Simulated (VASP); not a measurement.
# La3Ga4NiO12 (a cell with a defect) in VASP: single point with PBEsol

Aim: the single point of La3Ga4NiO12 (a cell with a defect) with PBEsol.

Program: VASP 6.6.1. These are calculated values, not measurements. Logs are shortened: lines on timing, memory, paths and dates and some standing lists are left out, and cuts for length are marked.

## Step 1: The cell of the first run

The cell holds a defect, 20 atoms: a = 7.729 Å, b = 7.729 Å, c = 3.865 Å, α = 90.00°, β = 90.00°, γ = 90.00°.

## Step 2: Single point, PBEsol

Input file INCAR:

```
ALGO = All
EDIFF = 1E-6
ENCUT = 640
GGA = PS
GGA_COMPAT = F
ISEARCH = 1
ISIF = 2
ISMEAR = -1
KPAR = 2
LASPH = T
LCHARG = F
LMAXMIX = 6
LREAL = F
LWAVE = F
NBANDS = 100
NELECT = 168.0
NELM = 300
PREC = Accurate
SIGMA = 0.05
```

Input file KPOINTS:

```
Automatic mesh
0
Gamma
  2 2 2
  0.5 0.5 0.5
```

Input file POSCAR:

```
La3Ga4NiO12
1.0
    7.7293080000      0.0000000000      0.0000000000
    0.0000000000      7.7293080000      0.0000000000
    0.0000000000      0.0000000000      3.8646540000
La Ni Ga O
3 1 4 12
Direct
    0.9939120000      0.9994410000      0.9974760000
    0.0053120000      0.5032180000      0.9960220000
    0.5089420000      0.9969600000      0.0084610000
    0.4913160000      0.5016570000      0.9839720000
    0.2543450000      0.2539390000      0.5334560000
    0.2573630000      0.7634600000      0.4976250000
    0.7357650000      0.2660990000      0.4866900000
    0.7459810000      0.7542270000      0.4985920000
    0.2514130000      0.2629580000      0.9801540000
    0.2517660000      0.7570550000      0.9904800000
    0.7588160000      0.2448570000      0.0121470000
    0.7476580000      0.7505890000      0.0075350000
    0.0122100000      0.2676450000      0.4834240000
    0.0072910000      0.7388040000      0.5193470000
    0.5084830000      0.2482460000      0.5030670000
    0.4956930000      0.7612890000      0.4714680000
    0.2595330000      0.0048700000      0.4970740000
    0.2483900000      0.4934990000      0.4989120000
    0.7528550000      0.0077050000      0.5245930000
    0.7574960000      0.5011890000      0.5382410000
```

Potentials or basis: VASP PAW PBE potentials, release 64 (La, Ni, Ga_d, O).

On the command line:

```console
$ cat potpaw_PBE.64/La/POTCAR potpaw_PBE.64/Ni/POTCAR potpaw_PBE.64/Ga_d/POTCAR potpaw_PBE.64/O/POTCAR > POTCAR
$ mpirun -np 4 vasp_std > vasp.out
```

OUTCAR:

```text
EDIFF = 1E-6
   ENCUT = 640
   GGA = PS
   ISIF = 2
   ISMEAR = -1
   LASPH = T
   LREAL = F
   NELECT = 168.0
   NELM = 300
   PREC = Accurate

 ion  position               nearest neighbor table
   1  0.994  0.999  0.997-  19 2.61  11 2.63  12 2.71  10 2.74  14 2.74  19 2.76  13 2.80  17 2.82
                            17 2.82
   2  0.005  0.503  0.996-  14 2.59  20 2.61  13 2.62   9 2.66  18 2.69  13 2.69  18 2.70  14 2.72
                            10 2.73  11 2.76  12 2.76   5 3.26
   3  0.509  0.997  0.008-  16 2.56  12 2.65  19 2.66  17 2.70  10 2.72  11 2.72  15 2.73  19 2.75
                            15 2.75  17 2.76  16 2.76   8 3.23   6 3.26   8 3.28   7 3.29
   4  0.491  0.502  0.984-
   5  0.254  0.254  0.533-   9 1.73  18 1.86  13 1.88  17 1.93  15 1.97   9 2.14   2 3.26
   6  0.257  0.763  0.498-  16 1.84  17 1.87  10 1.91  14 1.94  10 1.96  18 2.09   3 3.26
   7  0.736  0.266  0.487-  15 1.76  20 1.84  11 1.85  19 2.01  11 2.05  13 2.14   3 3.29
   8  0.746  0.754  0.499-  12 1.90  16 1.94  19 1.96  20 1.96  12 1.97  14 2.02   3 3.23   3 3.28

   9  0.251  0.263  0.980-   5 1.73   5 2.14   2 2.66
  10  0.252  0.757  0.990-   6 1.91   6 1.96   3 2.72   2 2.73   1 2.74
  11  0.759  0.245  0.012-   7 1.85   7 2.05   1 2.63   3 2.72   2 2.76
  12  0.748  0.751  0.008-   8 1.90   8 1.97   3 2.65   1 2.71   2 2.76
  13  0.012  0.268  0.483-   5 1.88   7 2.14   2 2.62   2 2.69   1 2.80
  14  0.007  0.739  0.519-   6 1.94   8 2.02   2 2.59   2 2.72   1 2.74
  15  0.508  0.248  0.503-   7 1.76   5 1.97   3 2.73   3 2.75
  16  0.496  0.761  0.471-   6 1.84   8 1.94   3 2.56   3 2.76
  17  0.260  0.005  0.497-   6 1.87   5 1.93   3 2.70   3 2.76   1 2.82   1 2.82
  18  0.248  0.493  0.499-   5 1.86   6 2.09   2 2.69   2 2.70
  19  0.753  0.008  0.525-   8 1.96   7 2.01   1 2.61   3 2.66   3 2.75   1 2.76
  20  0.757  0.501  0.538-   7 1.84   8 1.96   2 2.61

  LATTYP: Found a simple tetragonal cell.
 ALAT       =     7.7293080000
 C/A-ratio  =     0.5000000000

  Lattice vectors:

 A1 = (   7.7293080000,   0.0000000000,   0.0000000000)
 A2 = (   0.0000000000,   7.7293080000,   0.0000000000)
 A3 = (   0.0000000000,   0.0000000000,   3.8646540000)

Analysis of symmetry for initial positions (statically):
=====================================================================
 Subroutine PRICEL returns:
 Original cell was already a primitive cell.

 Routine SETGRP: Setting up the symmetry group for a
 simple tetragonal supercell.

 Subroutine GETGRP returns: Found  1 space group operations
 (whereof  1 operations were pure point group operations)
 out of a pool of 16 trial point group operations.

The static configuration has the point symmetry C_1 .

Analysis of symmetry for dynamics (positions and initial velocities):
=====================================================================
 Subroutine PRICEL returns:
 Original cell was already a primitive cell.

 Routine SETGRP: Setting up the symmetry group for a
 simple tetragonal supercell.

 Subroutine GETGRP returns: Found  1 space group operations
 (whereof  1 operations were pure point group operations)
 out of a pool of 16 trial point group operations.

The dynamic configuration has the point symmetry C_1 .

 Subroutine INISYM returns: Found  1 space group operations
 (whereof  1 operations are pure point group operations),
 and found     1 'primitive' translations

----------------------------------------------------------------------------------------

                                     Primitive cell

  volume of cell :     230.8829

  direct lattice vectors                    reciprocal lattice vectors
     7.729308000  0.000000000  0.000000000     0.129377688  0.000000000  0.000000000
     0.000000000  7.729308000  0.000000000     0.000000000  0.129377688  0.000000000
     0.000000000  0.000000000  3.864654000     0.000000000  0.000000000  0.258755376

  length of vectors
     7.729308000  7.729308000  3.864654000     0.129377688  0.129377688  0.258755376

  position of ions in fractional coordinates (direct lattice)
     0.993912000  0.999441000  0.997476000
     0.005312000  0.503218000  0.996022000
     0.508942000  0.996960000  0.008461000
     0.491316000  0.501657000  0.983972000
     0.254345000  0.253939000  0.533456000
     0.257363000  0.763460000  0.497625000
[... 12 lines left out ...]
     0.752855000  0.007705000  0.524593000
     0.757496000  0.501189000  0.538241000

  ion indices of the primitive-cell ions
   primitive index   ion index
                 1           1
                 2           2
                 3           3
                 4           4
                 5           5
                 6           6
[... 12 lines left out ...]
                19          19
                20          20

----------------------------------------------------------------------------------------

 KPOINTS: Automatic mesh

Automatic generation of k-mesh.
 Grid dimensions read from file:
 generate k-points for:    2    2    2

 Generating k-lattice:

  Cartesian coordinates                     Fractional coordinates (reciprocal lattice)
     0.064688844  0.000000000  0.000000000     0.500000000  0.000000000  0.000000000
     0.000000000  0.064688844  0.000000000     0.000000000  0.500000000  0.000000000
     0.000000000  0.000000000  0.129377688     0.000000000  0.000000000  0.500000000

  Length of vectors
     0.064688844  0.064688844  0.129377688

  Shift w.r.t. Gamma in fractional coordinates (k-lattice)
     0.500000000  0.500000000  0.500000000

 Subroutine IBZKPT returns following result:
 ===========================================

 Found      4 irreducible k-points:

 Following reciprocal coordinates:
            Coordinates               Weight
  0.250000  0.250000  0.250000      2.000000
 -0.250000  0.250000  0.250000      2.000000
 -0.250000 -0.250000  0.250000      2.000000
  0.250000 -0.250000  0.250000      2.000000
   k-points           NKPTS =      4   k-points in BZ     NKDIM =      4   number of bands    NBANDS=    100
   number of dos      NEDOS =    301   number of ions     NIONS =     20
   total plane-waves  NPLWV = 131072
   dimension x,y,z NGX =    64 NGY =   64 NGZ =   32
   dimension x,y,z NGXF=   128 NGYF=  128 NGZF=   64
   ions per type =               3   1   4  12
   NGX,Y,Z   is equivalent  to a cutoff of  13.77, 13.77, 13.77 a.u.
   NGXF,Y,Z  is equivalent  to a cutoff of  27.53, 27.53, 27.53 a.u.
 SYSTEM =  unknown system
   PREC   = accura    normal or accurate (medium, high low for compatibility)
   ISTART =      0    job   : 0-new  1-cont  2-samecut
   ICHARG =      2    charge: 1-file 2-atom 10-const
   ISPIN  =      1    spin polarized calculation?
   LNONCOLLINEAR =      F non collinear calculations
   LSORBIT =      F    spin-orbit coupling
   LASPH  =      T    aspherical Exc in radial PAW
   ENCUT  =  640.0 eV  47.04 Ry    6.86 a.u.  15.94 15.94  7.97*2*pi/ulx,y,z
   NELM   =    300;   NELMIN=  2; NELMDL= -5     # of ELM steps
   EDIFF  = 0.1E-05   stopping-criterion for ELM
   LREAL  =      F    real-space projection
   EDIFFG = 0.1E-04   stopping-criterion for IOM
   NSW    =      0    number of steps for IOM
   IBRION =     -1    ionic relax: 0-MD 1-quasi-New 2-CG
   NFREE  =      0    steps in history (QN), initial steepest desc. (CG)
   ISIF   =      2    stress and relaxation
   ISYM   =      2    0-nonsym 1-usesym 2-fastsym
   POTIM  = 0.5000    time-step for ionic-motion
   TEBEG  =    0.0;   TEEND  =   0.0 temperature during run
   PSTRESS=    0.0 pullay stress
   NELECT =     168.0000    total number of electrons
   NUPDOWN=      -1.0000    fix difference up-down
   EMIN   =  10.00;   EMAX   =-10.00  energy-range for DOS
   EFERMI =   0.00;   METHOD = LEGACY
   ISMEAR =    -1;   SIGMA  =   0.05  broadening in eV -4-tet -1-fermi 0-gaus
   EFERMI_NEDOS =   21; number of points for ismear=-14 and -15
   IALGO  =     58    algorithm
   IMIX   =      4    mixing-type and parameters
     AMIX     =   0.40;   BMIX     =  1.00
     AMIX_MAG =   1.60;   BMIX_MAG =  1.00
  volume/ion in A,a.u.               =      11.54        77.90
  Fermi-wavevector in a.u.,A,eV,Ry     =   1.472473  2.782570 29.499831  2.168176
  Thomas-Fermi vector in A             =   2.587483
   LORBIT       =      0    0 simple, 1 ext, 2 COOP (PROOUT), +10 PAW based schemes
   GGA     = PS    functional components
   LHFCALC =     F    Hartree Fock is set to
   AEXX    =    0.0000 exact exchange contribution
   IVDW    =     0    specifies the selected vdW correction
   LEPSILON=     F    determine dielectric tensor
   LRPA    =     F    only Hartree local field effects (RPA)
 non-spin polarized calculation
  energy-cutoff  :      640.00
  volume of cell :      230.88
 maximum number of plane-waves:      8483
   NGX = 31   NGY = 31   NGZ = 15

 number of electron     168.0000016 magnetization

 Free energy of the ion-electron system (eV)
  ---------------------------------------------------
  ext. energy  EPLUGINS =         0.00000000
  ---------------------------------------------------
  free energy    TOTEN  =      -132.37239695 eV

  energy without entropy =     -132.16138910  energy(sigma->0) =     -132.26689302

 E-fermi :   6.4124     XC(G=0): -12.0264

 val. band max:        6.4084007337   @ k =  -0.2500   0.2500   0.2500
 cond. band min:       9.7713323513   @ k =  -0.2500   0.2500   0.2500
 fundamental gap:      3.3629316176
 Fermi energy:         6.4124022107

 k-point     1 :       0.2500    0.2500    0.2500
  band No.  band energies     occupation
      1     -24.9418      2.00000
      2     -24.5354      2.00000
      3     -24.2257      2.00000
      4     -12.1684      2.00000
      5     -12.0395      2.00000
      6     -11.9209      2.00000
[... 88 lines left out ...]
     95      10.3429      0.00000
     96      10.3742      0.00000

 k-point     2 :      -0.2500    0.2500    0.2500
  band No.  band energies     occupation
      1     -24.9418      2.00000
      2     -24.5354      2.00000
      3     -24.2257      2.00000
      4     -12.1694      2.00000
      5     -12.0288      2.00000
      6     -11.9064      2.00000
[... 88 lines left out ...]
     95      10.3364      0.00000
     96      10.3769      0.00000

 k-point     3 :      -0.2500   -0.2500    0.2500
  band No.  band energies     occupation
      1     -24.9418      2.00000
      2     -24.5354      2.00000
      3     -24.2257      2.00000
      4     -12.1778      2.00000
      5     -12.0475      2.00000
      6     -11.8834      2.00000
[... 88 lines left out ...]
     95      10.3223      0.00000
     96      10.3871      0.00000

 k-point     4 :       0.2500   -0.2500    0.2500
  band No.  band energies     occupation
      1     -24.9418      2.00000
      2     -24.5354      2.00000
      3     -24.2257      2.00000
      4     -12.1889      2.00000
      5     -12.0319      2.00000
      6     -11.8838      2.00000
[... 88 lines left out ...]
     95      10.3422      0.00000
     96      10.3792      0.00000
 [bands above 96 left out]

------------------------ aborting loop because EDIFF is reached ----------------------------------------

  FORCE on cell =-STRESS in cart. coord.  units (eV):
  Direction    XX          YY          ZZ          XY          YZ          ZX
  --------------------------------------------------------------------------------------
  -------------------------------------------------------------------------------------
  Total       10.6508542      8.8733515     15.6622269     -0.1997659     -0.2966266      0.1419651
  in kB       73.9099960     61.5752842    108.6856603     -1.3862455     -2.0583958      0.9851457
  external PRESSURE =      81.3903135 kB  Pullay stress =       0.0000000 kB

 VOLUME and BASIS-vectors are now :
 -----------------------------------------------------------------------------
  energy-cutoff  :      640.00
  volume of cell :      230.88
      direct lattice vectors                 reciprocal lattice vectors
     7.729308000  0.000000000  0.000000000     0.129377688  0.000000000  0.000000000
     0.000000000  7.729308000  0.000000000     0.000000000  0.129377688  0.000000000
     0.000000000  0.000000000  3.864654000     0.000000000  0.000000000  0.258755376

 POSITION                                       TOTAL-FORCE (eV/Angst)
 -----------------------------------------------------------------------------------
      7.68225      7.72499      3.85490         0.166439      0.698275      0.044817
      0.04106      3.88953      3.84928         0.226815     -0.451021      0.024891
      3.93377      7.70581      0.03270        -0.418865      0.402744     -0.069019
      3.79753      3.87746      3.80271        -0.543554     -0.156711     -0.200161
      1.96591      1.96277      2.06162         1.231469      0.024961     -3.747337
      1.98924      5.90102      1.92315        -0.240972     -2.200842     -0.241848
[... 12 lines left out ...]
      5.81905      0.05955      2.02737         0.641895     -0.786807     -0.208433
      5.85492      3.87384      2.08012         0.228760      1.311248      0.102243
 -----------------------------------------------------------------------------------
    total drift:                                0.001242     -0.000762     -0.000609

  FREE ENERGIE OF THE ION-ELECTRON SYSTEM (eV)
  ---------------------------------------------------
  free  energy   TOTEN  =      -132.3723969509 eV

  energy  without entropy=     -132.1613709556  energy(sigma->0) =     -132.26688395
```

It took 4.6 min on 4 MPI ranks of AMD EPYC 7R13 (Zen 3), shared host; peak memory 0.34 GiB.

Results:

| Item | Value |
| --- | --- |
| Free energy | -132.3724 eV |
| Largest force | 4.046 eV/Å |

Forces on the atoms (eV/Å):
```
La   0.166  0.698  0.045
La   0.227 -0.451  0.025
La  -0.419  0.403 -0.069
Ni  -0.544 -0.157 -0.200
Ga   1.231  0.025 -3.747
Ga  -0.241 -2.201 -0.242
Ga   2.052 -0.031  1.077
Ga  -0.334 -1.429  0.482
O   -0.038 -0.563  4.006
O   -0.434  0.345  0.607
O    0.567 -0.594 -1.137
O    0.555  0.867 -0.289
O   -1.674 -0.880  0.094
O   -0.809  0.937 -0.448
O   -2.347 -0.763  0.004
O    1.412  0.530  0.228
O   -0.622  0.597 -0.131
O    0.381  2.143 -0.198
O    0.642 -0.787 -0.208
O    0.229  1.311  0.102
```

Caveat: the k points lie up to 0.81 Å⁻¹ apart, too coarse for converged energies, forces and pressures; the cell carries a net charge on a neutralising background, which shifts energy and pressure; the cell is charged against a uniform background, so pressure and absolute levels hang on convention; the PAW data sets were made with another functional, which shifts forces and pressure a little; spin-orbit coupling is left out, which moves the levels of the heavy elements; the run has no spin polarisation. Spin polarisation is off, so any magnetic state and its effect on volume and gap are missing.
